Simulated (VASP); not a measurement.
# H13C3S2 in VASP: notebook, part 2 of 2

VASP 6.6.1.

## (4) Single point, PBE+D3(BJ)

INCAR reads:

```
PREC     = Accurate       # precision mode
ENCUT    = 910            # plane-wave cutoff, eV
EDIFF    = 1E-6           # SCF threshold, eV
ISMEAR   = -1             # smearing method
SIGMA    = 0.05           # smearing width, eV
LREAL    = Auto         
LASPH    = True           # aspherical terms in the spheres
NELM     = 120            # most SCF steps
ALGO     = Normal         # electronic algorithm
ISIF     = 2              # what is computed and relaxed
LWAVE    = False          # write WAVECAR
LCHARG   = True           # write CHGCAR
GGA      = PE             # functional
IVDW     = 12             # dispersion correction
LELF     = True           # ELF
LVHAR    = True         
NBANDS   = 61             # bands
GGA_COMPAT= False
```

KPOINTS reads:

```
regular mesh
0
Gamma
  1 1 1
```

POSCAR reads:

```
H13C3S2
1.0
    8.7538210000      0.0000000000      0.0000000000
    0.0000000000      8.7538210000      0.0000000000
    0.0000000000      0.0000000000      8.7538210000
C H S
6 26 4
Direct
    0.7352650000     -0.0225664878      0.1046226818
    0.6149228342      0.1004372061      0.1346155580
    0.4115279802      0.5481442940      0.9657656727
    0.5714348449      0.5350437675      0.8971687110
    0.6387547929      0.1610035461      0.6310469507
    0.7617059613      0.0552695197      0.5669523919
    0.7899094301     -0.0597925909      0.2114272139
    0.6848011785     -0.1241163275      0.0508518936
    0.8255260659      0.0199176039      0.0280939987
    0.5579716950      0.1353239667      0.0282709266
    0.5264772674      0.0584552106      0.2134585629
    0.6665456423      0.2029657050      0.1852365298
    0.3429766879      0.6354395794      0.9069624777
    0.3488378956      0.4397047418      0.9579309306
    0.4158475932      0.5797562822      1.0871515768
    0.6397778325      0.4485265838      0.9570422305
    0.5669530206      0.5026902976      0.7759819857
    0.6334723140      0.6440509902      0.9044892957
    0.5523657842      0.1882974319      0.5440958211
    0.5787649304      0.1083447712      0.7278336517
    0.6875174518      0.2695067311      0.6710937294
    0.8509388564      0.0317963354      0.6521648142
    0.7135123836     -0.0551377158      0.5316409167
    0.8173258250      0.1050532064      0.4658571880
    0.1973420007      0.1859736148      0.7435927769
    0.1621392433     -0.0331541689      0.7296033227
   -0.0564034751      0.4995473915      0.9812020196
    0.0211568159      0.2921724740      1.0073885733
    0.2647574704      0.1443026118      0.2593940034
    0.1085455355      0.0234021665      0.1574325050
    1.1388514074      0.4750597211      0.4848675744
    0.9936492294      0.3082715909      0.5060742527
    0.2229361931      0.0622974996      0.8349238949
   -0.0235393782      0.4068923224      1.1008890237
    0.1345018463      0.0727465335      0.3021726930
    1.0640971435      0.4063566942      0.6028113507
```

Potentials or basis: VASP PAW PBE potentials, release 64 (C_h, H_h, S).

The run is started by

```sh
> cat potpaw_PBE.64/C_h/POTCAR potpaw_PBE.64/H_h/POTCAR potpaw_PBE.64/S/POTCAR > POTCAR
> mpirun -np 1 vasp_gam > vasp.out
```

OUTCAR:

```text
PREC = Accurate
   ENCUT = 910
   EDIFF = 1E-6
   ISMEAR = -1
   LREAL = Auto
   LASPH = True
   NELM = 120
   ISIF = 2
   GGA = PE
   IVDW = 12
 IVDW          = 12

 ion  position               nearest neighbor table
   1  0.735  0.977  0.105-   8 1.10   7 1.10   9 1.10
   2  0.615  0.100  0.135-  12 1.10  10 1.10  11 1.10
   3  0.412  0.548  0.966-  14 1.10  15 1.10  13 1.10
   4  0.571  0.535  0.897-  16 1.10  17 1.10  18 1.10
   5  0.639  0.161  0.631-  20 1.10  21 1.10  19 1.10
   6  0.762  0.055  0.567-  23 1.10  22 1.10  24 1.10
   7  0.790  0.940  0.211-   1 1.10
   8  0.685  0.876  0.051-   1 1.10
   9  0.826  0.020  0.028-   1 1.10
  10  0.558  0.135  0.028-   2 1.10
  11  0.526  0.058  0.213-   2 1.10
  12  0.667  0.203  0.185-   2 1.10
[... 18 lines left out ...]
  31  0.139  0.475  0.485-  36 1.36
  32  0.994  0.308  0.506-  36 1.35
  33  0.223  0.062  0.835-  26 1.35  25 1.36
  34  0.976  0.407  0.101-  28 1.35  27 1.36
  35  0.135  0.073  0.302-  29 1.35  30 1.36
  36  0.064  0.406  0.603-  32 1.35  31 1.36

  LATTYP: Found a simple cubic cell.
 ALAT       =     8.7538210000

  Lattice vectors:

 A1 = (   8.7538210000,   0.0000000000,   0.0000000000)
 A2 = (   0.0000000000,   8.7538210000,   0.0000000000)
 A3 = (   0.0000000000,   0.0000000000,   8.7538210000)

Analysis of symmetry for initial positions (statically):
=====================================================================
 Subroutine PRICEL returns:
 Original cell was already a primitive cell.

 Routine SETGRP: Setting up the symmetry group for a
 simple cubic supercell.

 Subroutine GETGRP returns: Found  1 space group operations
 (whereof  1 operations were pure point group operations)
 out of a pool of 48 trial point group operations.

The static configuration has the point symmetry C_1 .

Analysis of symmetry for dynamics (positions and initial velocities):
=====================================================================
 Subroutine PRICEL returns:
 Original cell was already a primitive cell.

 Routine SETGRP: Setting up the symmetry group for a
 simple cubic supercell.

 Subroutine GETGRP returns: Found  1 space group operations
 (whereof  1 operations were pure point group operations)
 out of a pool of 48 trial point group operations.

The dynamic configuration has the point symmetry C_1 .

 Subroutine INISYM returns: Found  1 space group operations
 (whereof  1 operations are pure point group operations),
 and found     1 'primitive' translations

----------------------------------------------------------------------------------------

                                     Primitive cell

  volume of cell :     670.7999

  direct lattice vectors                    reciprocal lattice vectors
     8.753821000  0.000000000  0.000000000     0.114235829  0.000000000  0.000000000
     0.000000000  8.753821000  0.000000000     0.000000000  0.114235829  0.000000000
     0.000000000  0.000000000  8.753821000     0.000000000  0.000000000  0.114235829

  length of vectors
     8.753821000  8.753821000  8.753821000     0.114235829  0.114235829  0.114235829

  position of ions in fractional coordinates (direct lattice)
     0.735265000  0.977433512  0.104622682
     0.614922834  0.100437206  0.134615558
     0.411527980  0.548144294  0.965765673
     0.571434845  0.535043767  0.897168711
     0.638754793  0.161003546  0.631046951
     0.761705961  0.055269520  0.566952392
[... 28 lines left out ...]
     0.134501846  0.072746534  0.302172693
     0.064097143  0.406356694  0.602811351

  ion indices of the primitive-cell ions
   primitive index   ion index
                 1           1
                 2           2
                 3           3
                 4           4
                 5           5
                 6           6
[... 28 lines left out ...]
                35          35
                36          36

----------------------------------------------------------------------------------------

 KPOINTS: regular mesh

Automatic generation of k-mesh.
 Grid dimensions read from file:
 generate k-points for:    1    1    1

 Generating k-lattice:

  Cartesian coordinates                     Fractional coordinates (reciprocal lattice)
     0.114235829  0.000000000  0.000000000     1.000000000  0.000000000  0.000000000
     0.000000000  0.114235829  0.000000000     0.000000000  1.000000000  0.000000000
     0.000000000  0.000000000  0.114235829     0.000000000  0.000000000  1.000000000

  Length of vectors
     0.114235829  0.114235829  0.114235829

  Shift w.r.t. Gamma in fractional coordinates (k-lattice)
     0.000000000  0.000000000  0.000000000

 Subroutine IBZKPT returns following result:
 ===========================================

 Found      1 irreducible k-points:

 Following reciprocal coordinates:
            Coordinates               Weight
  0.000000  0.000000  0.000000      1.000000
   k-points           NKPTS =      1   k-points in BZ     NKDIM =      1   number of bands    NBANDS=     61
   number of dos      NEDOS =    301   number of ions     NIONS =     36
   total plane-waves  NPLWV = 729000
   dimension x,y,z NGX =    90 NGY =   90 NGZ =   90
   dimension x,y,z NGXF=   180 NGYF=  180 NGZF=  180
   ions per type =               6  26   4
   NGX,Y,Z   is equivalent  to a cutoff of  17.09, 17.09, 17.09 a.u.
   NGXF,Y,Z  is equivalent  to a cutoff of  34.18, 34.18, 34.18 a.u.
 SYSTEM =  unknown system
   PREC   = accura    normal or accurate (medium, high low for compatibility)
   ISTART =      0    job   : 0-new  1-cont  2-samecut
   ICHARG =      2    charge: 1-file 2-atom 10-const
   ISPIN  =      1    spin polarized calculation?
   LNONCOLLINEAR =      F non collinear calculations
   LSORBIT =      F    spin-orbit coupling
   LASPH  =      T    aspherical Exc in radial PAW
   ENCUT  =  910.0 eV  66.88 Ry    8.18 a.u.  21.53 21.53 21.53*2*pi/ulx,y,z
   NELM   =    120;   NELMIN=  2; NELMDL= -5     # of ELM steps
   EDIFF  = 0.1E-05   stopping-criterion for ELM
   LREAL  =      T    real-space projection
   EDIFFG = 0.1E-04   stopping-criterion for IOM
   NSW    =      0    number of steps for IOM
   IBRION =     -1    ionic relax: 0-MD 1-quasi-New 2-CG
   NFREE  =      0    steps in history (QN), initial steepest desc. (CG)
   ISIF   =      2    stress and relaxation
   ISYM   =      2    0-nonsym 1-usesym 2-fastsym
   POTIM  = 0.5000    time-step for ionic-motion
   TEBEG  =    0.0;   TEEND  =   0.0 temperature during run
   PSTRESS=    0.0 pullay stress
   NELECT =      74.0000    total number of electrons
   NUPDOWN=      -1.0000    fix difference up-down
   EMIN   =  10.00;   EMAX   =-10.00  energy-range for DOS
   EFERMI =   0.00;   METHOD = LEGACY
   ISMEAR =    -1;   SIGMA  =   0.05  broadening in eV -4-tet -1-fermi 0-gaus
   EFERMI_NEDOS =   21; number of points for ismear=-14 and -15
   IALGO  =     38    algorithm
   IMIX   =      4    mixing-type and parameters
     AMIX     =   0.40;   BMIX     =  1.00
     AMIX_MAG =   1.60;   BMIX_MAG =  1.00
  volume/ion in A,a.u.               =      18.63       125.74
  Fermi-wavevector in a.u.,A,eV,Ry     =   0.785153  1.483724  8.387523  0.616466
  Thomas-Fermi vector in A             =   1.889431
   LORBIT       =      0    0 simple, 1 ext, 2 COOP (PROOUT), +10 PAW based schemes
   GGA     = PE    functional components
   LHFCALC =     F    Hartree Fock is set to
   AEXX    =    0.0000 exact exchange contribution
   IVDW    =    12    specifies the selected vdW correction
   LEPSILON=     F    determine dielectric tensor
   LRPA    =     F    only Hartree local field effects (RPA)
 non-spin polarized calculation
  energy-cutoff  :      910.00
  volume of cell :      670.80
 maximum number of plane-waves:     20926
 NGX is ok and might be reduce to    90
   NGX = 43   NGY = 43   NGZ = 43

 number of electron      74.0000000 magnetization

 Free energy of the ion-electron system (eV)
  ---------------------------------------------------
  ext. energy  EPLUGINS =         0.00000000
  ---------------------------------------------------
  free energy    TOTEN  =      -166.75654804 eV

  energy without entropy =     -166.75654804  energy(sigma->0) =     -166.75654804

 E-fermi :  -2.5070     XC(G=0):  -5.1011

 val. band max:       -3.7347102920   @ k =   0.0000   0.0000   0.0000
 cond. band min:       0.6124612322   @ k =   0.0000   0.0000   0.0000
 fundamental gap:      4.3471715242
 Fermi energy:        -2.5070178770

 k-point     1 :       0.0000    0.0000    0.0000
  band No.  band energies     occupation
      1     -16.3219      2.00000
      2     -16.1571      2.00000
      3     -16.1053      2.00000
      4     -16.0514      2.00000
      5     -16.0445      2.00000
      6     -16.0230      2.00000
[... 41 lines left out ...]
     48       2.8708      0.00000
     49       3.0504      0.00000
 [bands above 49 left out]

------------------------ aborting loop because EDIFF is reached ----------------------------------------

 Edisp (eV)   -1.17716

 E8    (eV) :    -0.2943

  FORCE on cell =-STRESS in cart. coord.  units (eV):
  Direction    XX          YY          ZZ          XY          YZ          ZX
  --------------------------------------------------------------------------------------
  -------------------------------------------------------------------------------------
  Total      -1.42354    -1.75879    -1.86607    -0.12349     0.11197     0.00038
  in kB      -3.40006    -4.20080    -4.45704    -0.29494     0.26744     0.00090
  external pressure =       -4.02 kB  Pullay stress =        0.00 kB

 VOLUME and BASIS-vectors are now :
 -----------------------------------------------------------------------------
  energy-cutoff  :      910.00
  volume of cell :      670.80
      direct lattice vectors                 reciprocal lattice vectors
     8.753821000  0.000000000  0.000000000     0.114235829  0.000000000  0.000000000
     0.000000000  8.753821000  0.000000000     0.000000000  0.114235829  0.000000000
     0.000000000  0.000000000  8.753821000     0.000000000  0.000000000  0.114235829

 POSITION                                       TOTAL-FORCE (eV/Angst)
 -----------------------------------------------------------------------------------
      6.43638      8.55628      0.91585        -0.000544      0.044967      0.007107
      5.38292      0.87921      1.17840         0.005074     -0.037427     -0.000055
      3.60244      4.79836      8.45414        -0.003632     -0.004696      0.002647
      5.00224      4.68368      7.85365        -0.008627      0.004538      0.002608
      5.59155      1.40940      5.52407         0.000300     -0.003476     -0.003010
      6.66784      0.48382      4.96300         0.000401      0.003838     -0.014505
[... 28 lines left out ...]
      1.17741      0.63681      2.64517         0.054542     -0.028148     -0.213321
      0.56109      3.55717      5.27690         0.098459      0.094345     -0.315028
 -----------------------------------------------------------------------------------
    total drift:                               -0.007589      0.000395      0.000632

  FREE ENERGIE OF THE ION-ELECTRON SYSTEM (eV)
  ---------------------------------------------------
  free  energy   TOTEN  =      -167.9337082964 eV

  energy  without entropy=     -167.9337082964  energy(sigma->0) =     -167.93370830
```

Wall time 2.1 min (1 thread of Intel Xeon 6975P-C (Granite Rapids), shared host); peak memory 1.2 GiB.

What came out:

```
Free energy                : -167.9337 eV
Pressure                   : -0.4 GPa
Largest force              : 0.343 eV/Å
Band gap on the k mesh     : 4.35 eV
Dispersion energy per atom : -0.033 eV
```

Forces on the atoms (eV/Å):
```
C   -0.001  0.045  0.007
C    0.005 -0.037  0.000
C   -0.004 -0.005  0.003
C   -0.009  0.005  0.003
C    0.000 -0.003 -0.003
C    0.000  0.004 -0.015
H   -0.010  0.009 -0.026
H   -0.008 -0.011 -0.008
H   -0.024 -0.003  0.012
H    0.003 -0.009  0.020
H    0.016  0.001 -0.012
H    0.003  0.007  0.003
H   -0.004  0.000 -0.002
H    0.000 -0.001 -0.002
H    0.001 -0.001  0.002
H    0.002 -0.005  0.001
H   -0.002 -0.001 -0.006
H    0.001  0.003  0.003
H    0.002 -0.001  0.008
H    0.008  0.007  0.004
H    0.002  0.001 -0.002
H    0.002  0.000 -0.002
H    0.004 -0.002  0.001
H   -0.005 -0.001  0.008
H    0.030 -0.080  0.071
H    0.041  0.063  0.097
H    0.031 -0.103  0.108
H   -0.025  0.064  0.044
H   -0.092 -0.053  0.029
H    0.035  0.081  0.186
H   -0.136 -0.155  0.251
H    0.058  0.055  0.061
S   -0.071  0.036 -0.137
S   -0.008  0.025 -0.176
S    0.055 -0.028 -0.213
S    0.098  0.094 -0.315
```

Stress tensor (GPa, compression positive):
```
-0.34 -0.03  0.00
-0.03 -0.42  0.03
 0.00  0.03 -0.45
```

Levels at points of the mesh, in eV from the valence-band top:
```csv
k point,band 34,band 35,band 36,band 37,band 38,band 39,band 40,band 41
"(0.00, 0.00, 0.00)",-0.43,-0.25,-0.17,0.00,4.35,5.13,5.18,5.44
```

Caveat: the k points lie up to 0.72 Å⁻¹ apart; the cutoff is under 1.25 times the usual one of these potentials, so pressure, stress and relaxed cells hold a basis-set (Pulay) error.
